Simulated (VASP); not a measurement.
# Ge64N (a cell with a defect) in VASP: single point with PBEsol

Aim: the single point of Ge64N (a cell with a defect) with PBEsol.

Everything below comes from runs of VASP 6.6.1. Logs are shortened: lines on timing, memory, paths and dates and some standing lists are left out, and cuts for length are marked.

### 1 The cell of the first run

The cell holds a defect, 65 atoms: a = 11.351 Å, b = 11.351 Å, c = 11.351 Å, α = 90.00°, β = 90.00°, γ = 90.00°.

### 2 Single point, PBEsol

Input file INCAR:

```
SYSTEM = Ge64N
PREC = Accurate
ENCUT = 520
EDIFF = 1E-6
ISMEAR = -1
SIGMA = 0.05
LREAL = Auto
LASPH = .TRUE.
NELM = 120
ALGO = Normal
ISIF = 2
LWAVE = .FALSE.
LCHARG = .TRUE.
GGA = PS
LELF = .TRUE.
LVHAR = .TRUE.
NBANDS = 488
NELECT = 902.0
ISYM = -1
GGA_COMPAT = .FALSE.
KPAR = 1
```

Input file KPOINTS:

```
explicit points
1
Reciprocal
  0.25000000   0.25000000   0.25000000 1
```

Input file POSCAR:

```
Ge64N
1.0
   11.3511840000      0.0000000000      0.0000000000
    0.0000000000     11.3511840000      0.0000000000
    0.0000000000      0.0000000000     11.3511840000
Ge N
64 1
Direct
    0.9988660000      0.9971660000      0.0008810000
    0.0087320000      0.0054130000      0.4979470000
    0.9918880000      0.4983960000      0.9947260000
    0.9992770000      0.4967630000      0.5005930000
    0.4987530000      0.9988370000      0.0006910000
    0.5000400000      0.9946230000      0.5008410000
    0.4991520000      0.4968540000      0.0020670000
    0.4837520000      0.4911810000      0.4740700000
    0.1242970000      0.1221960000      0.1259220000
    0.1314370000      0.1286590000      0.6244450000
    0.1146090000      0.6253140000      0.1175710000
    0.1239410000      0.6225000000      0.6264620000
    0.6243580000      0.1223380000      0.1236540000
    0.6241180000      0.1211960000      0.6263290000
    0.6231670000      0.6221530000      0.1287570000
    0.6397870000      0.6489280000      0.6312310000
    0.2473660000      0.2453730000      0.9973710000
    0.2553320000      0.2536180000      0.5010040000
    0.2495190000      0.7501510000      0.0033140000
    0.2497740000      0.7426180000      0.4979300000
    0.7496810000      0.2501690000      0.0021110000
    0.7488810000      0.2430540000      0.4986780000
    0.7481270000      0.7459640000      0.0014180000
    0.7679230000      0.7644460000      0.5095390000
    0.3717100000      0.3703140000      0.1229330000
    0.3792620000      0.3792000000      0.6279330000
    0.3790720000      0.8724190000      0.1288840000
    0.3770390000      0.8662300000      0.6241760000
    0.8725360000      0.3772120000      0.1286920000
    0.8731240000      0.3706540000      0.6233650000
    0.8727320000      0.8727230000      0.1260260000
    0.8898530000      0.8875480000      0.6302590000
    0.2503210000      0.9969420000      0.2504390000
    0.2506620000      0.9947600000      0.7458890000
    0.2335870000      0.4931850000      0.2357550000
    0.2500080000      0.4996600000      0.7526630000
    0.7442730000      0.9945770000      0.2504650000
    0.7513700000      0.0001350000      0.7529240000
    0.7460270000      0.4988530000      0.2572570000
    0.7440090000      0.4954390000      0.7440150000
    0.3750090000      0.1217860000      0.3769320000
    0.3737650000      0.1209540000      0.8730290000
    0.3553130000      0.6137050000      0.3593950000
    0.3744350000      0.6244080000      0.8799060000
    0.8738690000      0.1196820000      0.3731460000
    0.8758780000      0.1257890000      0.8775410000
    0.8732230000      0.6254320000      0.3806440000
    0.8679930000      0.6220150000      0.8698230000
    0.9969890000      0.2468540000      0.2491990000
    0.0001400000      0.2480220000      0.7486570000
    0.9969500000      0.7474880000      0.2513980000
    0.0005630000      0.7483370000      0.7523130000
    0.4970070000      0.2432810000      0.2462400000
    0.4990250000      0.2475120000      0.7503980000
    0.4975960000      0.7420560000      0.2573150000
    0.5015420000      0.7500390000      0.7591420000
    0.1226530000      0.3709940000      0.3746090000
    0.1230610000      0.3742980000      0.8751150000
    0.1260250000      0.8716160000      0.3755790000
    0.1263040000      0.8740720000      0.8760970000
    0.6215600000      0.3632180000      0.3727240000
    0.6242330000      0.3729050000      0.8756250000
    0.6259060000      0.8663350000      0.3807590000
    0.6260670000      0.8763440000      0.8795570000
    0.5629430000      0.6280460000      0.4933180000
```

Potentials or basis: VASP PAW PBE potentials, release 64 (Ge_d, N).

Run with:

```
> cat potpaw_PBE.64/Ge_d/POTCAR potpaw_PBE.64/N/POTCAR > POTCAR
> mpirun -np 4 vasp_std > vasp.out
```

OUTCAR:

```text
SYSTEM = Ge64N
   PREC = Accurate
   ENCUT = 520
   EDIFF = 1E-6
   ISMEAR = -1
   LREAL = Auto
   LASPH = .TRUE.
   NELM = 120
   ISIF = 2
   GGA = PS
   NELECT = 902.0
   ISYM = -1

 ion  position               nearest neighbor table
   1  0.999  0.997  0.001-  46 2.46  60 2.46   9 2.46  31 2.46
   2  0.009  0.005  0.498-  32 2.42  10 2.44  59 2.45  45 2.46
   3  0.992  0.498  0.995-  48 2.44  11 2.44  29 2.46  58 2.46
   4  0.999  0.497  0.501-  47 2.46  30 2.46  57 2.46  12 2.47
   5  0.499  0.999  0.001-  64 2.43  13 2.44  27 2.45  42 2.46
   6  0.500  0.995  0.501-  63 2.45  28 2.46  41 2.46  14 2.47
[... 56 lines left out ...]
  63  0.626  0.866  0.381-   6 2.45  24 2.46  55 2.46  37 2.47
  64  0.626  0.876  0.880-   5 2.43  56 2.43  23 2.45  38 2.46
  65  0.563  0.628  0.493-  16 1.81   8 1.81

IMPORTANT INFORMATION: All symmetrisations will be switched off!
NOSYMM: (Re-)initialisation of all symmetry stuff for point group C_1.

----------------------------------------------------------------------------------------

                                     Primitive cell

  volume of cell :    1462.5930

  direct lattice vectors                    reciprocal lattice vectors
    11.351184000  0.000000000  0.000000000     0.088096537  0.000000000  0.000000000
     0.000000000 11.351184000  0.000000000     0.000000000  0.088096537  0.000000000
     0.000000000  0.000000000 11.351184000     0.000000000  0.000000000  0.088096537

  length of vectors
    11.351184000 11.351184000 11.351184000     0.088096537  0.088096537  0.088096537

  position of ions in fractional coordinates (direct lattice)
     0.998866000  0.997166000  0.000881000
     0.008732000  0.005413000  0.497947000
     0.991888000  0.498396000  0.994726000
     0.999277000  0.496763000  0.500593000
     0.498753000  0.998837000  0.000691000
     0.500040000  0.994623000  0.500841000
[... 57 lines left out ...]
     0.626067000  0.876344000  0.879557000
     0.562943000  0.628046000  0.493318000

  ion indices of the primitive-cell ions
   primitive index   ion index
                 1           1
                 2           2
                 3           3
                 4           4
                 5           5
                 6           6
[... 57 lines left out ...]
                64          64
                65          65

----------------------------------------------------------------------------------------

 KPOINTS: explicit points

Read explicit list of k-points.

 Found      1 k-points:

 Following reciprocal coordinates:
            Coordinates               Weight
  0.250000  0.250000  0.250000      1.000000
   k-points           NKPTS =      1   k-points in BZ     NKDIM =      1   number of bands    NBANDS=    488
   number of dos      NEDOS =    301   number of ions     NIONS =     65
   total plane-waves  NPLWV = 592704
   dimension x,y,z NGX =    84 NGY =   84 NGZ =   84
   dimension x,y,z NGXF=   168 NGYF=  168 NGZF=  168
   ions per type =              64   1
   NGX,Y,Z   is equivalent  to a cutoff of  12.30, 12.30, 12.30 a.u.
   NGXF,Y,Z  is equivalent  to a cutoff of  24.60, 24.60, 24.60 a.u.
 SYSTEM =  Ge64N
   PREC   = accura    normal or accurate (medium, high low for compatibility)
   ISTART =      0    job   : 0-new  1-cont  2-samecut
   ICHARG =      2    charge: 1-file 2-atom 10-const
   ISPIN  =      1    spin polarized calculation?
   LNONCOLLINEAR =      F non collinear calculations
   LSORBIT =      F    spin-orbit coupling
   LASPH  =      T    aspherical Exc in radial PAW
   ENCUT  =  520.0 eV  38.22 Ry    6.18 a.u.  21.11 21.11 21.11*2*pi/ulx,y,z
   NELM   =    120;   NELMIN=  2; NELMDL= -5     # of ELM steps
   EDIFF  = 0.1E-05   stopping-criterion for ELM
   LREAL  =      T    real-space projection
   EDIFFG = 0.1E-04   stopping-criterion for IOM
   NSW    =      0    number of steps for IOM
   IBRION =     -1    ionic relax: 0-MD 1-quasi-New 2-CG
   NFREE  =      0    steps in history (QN), initial steepest desc. (CG)
   ISIF   =      2    stress and relaxation
   ISYM   =     -1    0-nonsym 1-usesym 2-fastsym
   POTIM  = 0.5000    time-step for ionic-motion
   TEBEG  =    0.0;   TEEND  =   0.0 temperature during run
   PSTRESS=    0.0 pullay stress
   NELECT =     902.0000    total number of electrons
   NUPDOWN=      -1.0000    fix difference up-down
   EMIN   =  10.00;   EMAX   =-10.00  energy-range for DOS
   EFERMI =   0.00;   METHOD = LEGACY
   ISMEAR =    -1;   SIGMA  =   0.05  broadening in eV -4-tet -1-fermi 0-gaus
   EFERMI_NEDOS =   21; number of points for ismear=-14 and -15
   IALGO  =     38    algorithm
   IMIX   =      4    mixing-type and parameters
     AMIX     =   0.40;   BMIX     =  1.00
     AMIX_MAG =   1.60;   BMIX_MAG =  1.00
  volume/ion in A,a.u.               =      22.50       151.85
  Fermi-wavevector in a.u.,A,eV,Ry     =   1.393486  2.633306 26.419825  1.941802
  Thomas-Fermi vector in A             =   2.517127
   LORBIT       =      0    0 simple, 1 ext, 2 COOP (PROOUT), +10 PAW based schemes
   GGA     = PS    functional components
   LHFCALC =     F    Hartree Fock is set to
   AEXX    =    0.0000 exact exchange contribution
   IVDW    =     0    specifies the selected vdW correction
   LEPSILON=     F    determine dielectric tensor
   LRPA    =     F    only Hartree local field effects (RPA)
 non-spin polarized calculation
  energy-cutoff  :      520.00
  volume of cell :     1462.59
 maximum number of plane-waves:     39369
 NGX is ok and might be reduce to    84

 number of electron     902.0000013 magnetization

 Free energy of the ion-electron system (eV)
  ---------------------------------------------------
  ext. energy  EPLUGINS =         0.00000000
  ---------------------------------------------------
  free energy    TOTEN  =      -316.66371338 eV

  energy without entropy =     -316.62963212  energy(sigma->0) =     -316.64667275

 E-fermi :   4.8066     XC(G=0): -10.1318

 val. band max:        4.6457142343   @ k =   0.2500   0.2500   0.2500
 cond. band min:       4.9657289782   @ k =   0.2500   0.2500   0.2500
 fundamental gap:      0.3200147438
 Fermi energy:         4.8065826407

 k-point     1 :       0.2500    0.2500    0.2500
  band No.  band energies     occupation
      1     -20.0571      2.00000
      2     -20.0519      2.00000
      3     -20.0489      2.00000
      4     -20.0468      2.00000
      5     -20.0382      2.00000
      6     -20.0376      2.00000
[... 455 lines left out ...]
    462       6.1438      0.00000
    463       6.2292      0.00000
 [bands above 463 left out]

------------------------ aborting loop because EDIFF is reached ----------------------------------------

  FORCE on cell =-STRESS in cart. coord.  units (eV):
  Direction    XX          YY          ZZ          XY          YZ          ZX
  --------------------------------------------------------------------------------------
  -------------------------------------------------------------------------------------
  Total       14.9503856     13.5279085     13.4997690     -6.7415608     -6.8083909     -6.8870873
  in kB       16.3771937     14.8189608     14.7881358     -7.3849498     -7.4581579     -7.5443648
  external PRESSURE =      15.3280968 kB  Pullay stress =       0.0000000 kB

 VOLUME and BASIS-vectors are now :
 -----------------------------------------------------------------------------
  energy-cutoff  :      520.00
  volume of cell :     1462.59
      direct lattice vectors                 reciprocal lattice vectors
    11.351184000  0.000000000  0.000000000     0.088096537  0.000000000  0.000000000
     0.000000000 11.351184000  0.000000000     0.000000000  0.088096537  0.000000000
     0.000000000  0.000000000 11.351184000     0.000000000  0.000000000  0.088096537

 POSITION                                       TOTAL-FORCE (eV/Angst)
 -----------------------------------------------------------------------------------
     11.33831     11.31901      0.01000        -0.000453      0.005515     -0.004333
      0.09912      0.06144      5.65229        -0.002084      0.007709      0.000883
     11.25910      5.65738     11.29132         0.001965     -0.000903     -0.004019
     11.34298      5.63885      5.68232        -0.000721      0.008933     -0.004919
      5.66144     11.33798      0.00784        -0.002384      0.005715     -0.005228
      5.67605     11.29015      5.68514         0.002525      0.001312      0.003485
[... 57 lines left out ...]
      7.10660      9.94754      9.98401         0.003981     -0.008522     -0.000780
      6.39007      7.12907      5.59974        -0.002668     -0.016190      0.030542
 -----------------------------------------------------------------------------------
    total drift:                               -0.007697     -0.004296      0.002390

  FREE ENERGIE OF THE ION-ELECTRON SYSTEM (eV)
  ---------------------------------------------------
  free  energy   TOTEN  =      -316.6637133785 eV

  energy  without entropy=     -316.6296321196  energy(sigma->0) =     -316.64667275
```

It took 12 min on 4 MPI ranks of Intel Xeon Platinum 8488C (Sapphire Rapids), shared host; peak memory 0.58 GiB.

Results:

| Quantity | Value |
| --- | --- |
| Free energy | -316.6637 eV |
| Largest force | 0.035 eV/Å |

Forces in eV/Å, atoms in the order of the input:
```
Ge   0.000  0.006 -0.004
Ge  -0.002  0.008  0.001
Ge   0.002 -0.001 -0.004
Ge  -0.001  0.009 -0.005
Ge  -0.002  0.006 -0.005
Ge   0.003  0.001  0.003
Ge  -0.002  0.004 -0.004
Ge   0.000  0.013  0.009
Ge   0.000 -0.007  0.000
Ge  -0.002  0.000  0.009
Ge   0.006  0.001  0.001
Ge  -0.005 -0.004 -0.002
Ge   0.009 -0.002  0.000
Ge  -0.005 -0.006 -0.002
Ge   0.003 -0.005 -0.004
Ge  -0.011 -0.013 -0.010
Ge  -0.002  0.006 -0.004
Ge   0.002 -0.007 -0.008
Ge   0.005  0.001 -0.006
Ge  -0.004 -0.001 -0.001
Ge  -0.006  0.002 -0.005
Ge  -0.009  0.010  0.009
Ge  -0.009  0.007  0.003
Ge   0.015 -0.004 -0.023
Ge  -0.001  0.003 -0.003
Ge   0.004  0.001  0.001
Ge   0.000 -0.010  0.001
Ge   0.009  0.005 -0.001
Ge  -0.001  0.001  0.002
Ge  -0.001 -0.002  0.000
Ge   0.006 -0.005 -0.001
Ge  -0.007 -0.005  0.016
Ge   0.001  0.005  0.002
Ge   0.002  0.000 -0.004
Ge   0.002 -0.010 -0.002
Ge   0.003  0.006 -0.004
Ge  -0.003  0.007 -0.001
Ge   0.004  0.003 -0.004
Ge  -0.003  0.001 -0.003
Ge  -0.004 -0.002 -0.003
Ge   0.004 -0.002  0.002
Ge  -0.004 -0.002  0.007
Ge   0.001  0.000  0.000
Ge   0.007 -0.004  0.000
Ge  -0.007  0.003 -0.009
Ge   0.005  0.000  0.008
Ge   0.001  0.001  0.011
Ge   0.003 -0.003  0.007
Ge   0.003  0.005  0.000
Ge  -0.001  0.000 -0.004
Ge   0.004 -0.003  0.001
Ge   0.004  0.008 -0.008
Ge  -0.003 -0.003  0.007
Ge   0.008  0.005 -0.004
Ge  -0.003  0.007 -0.003
Ge  -0.012  0.014  0.004
Ge  -0.003  0.010  0.003
Ge  -0.003 -0.006  0.006
Ge   0.005 -0.011 -0.003
Ge  -0.003 -0.006  0.009
Ge   0.009 -0.006 -0.020
Ge   0.000 -0.002  0.004
Ge  -0.008  0.000  0.012
Ge   0.004 -0.009 -0.001
N   -0.003 -0.016  0.031
```

Caveat: the cell carries a net charge on a neutralising background, which shifts energy and pressure; the cell is charged against a uniform background, so pressure and absolute levels hang on convention; the PAW data sets were made with another functional, which shifts forces and pressure a little.
